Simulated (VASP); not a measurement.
H2, 2 atoms in the cell. The cell holds a molecule in a box, 2 atoms: a = 9.000 Å, b = 9.500 Å, c = 10.000 Å, α = 90.00°, β = 90.00°, γ = 90.00°. 

```yaml
Program: VASP 6.6.1
Task: relaxation of the atoms
Functional: r2SCAN
Potentials_or_basis: VASP PAW PBE potentials, release 64 (H)
Cutoff: 520 eV
k_mesh: 1 × 1 × 1
Occupations: fermi-dirac, width 0.05 eV
Spin: no spin polarisation
Dipole_correction: no
Further_INCAR_settings: ALGO = Normal; EDIFF = 1e-07; IBRION = 2; EDIFFG = -0.03; NSW = 80
```

Potentials or basis: VASP PAW PBE potentials, release 64 (H).

The run is started by

```bash
$ cat potpaw_PBE.64/H/POTCAR > POTCAR
$ cp INCAR.step1 INCAR
$ mpirun -np 1 vasp_gam > vasp.out
$ cp INCAR.step2 INCAR
$ mpirun -np 1 vasp_gam > vasp.out
```

Hardware: 1 thread of Intel(R) Xeon(R) 6975P-C (Granite Rapids), with other jobs on the host.

Question: Estimate the wall time of this run.

Answer: It took 11 min on 1 thread of Intel(R) Xeon(R) 6975P-C (Granite Rapids), on a shared host, peak memory 0.96 GiB. Counts: k points 1, ion steps 3.
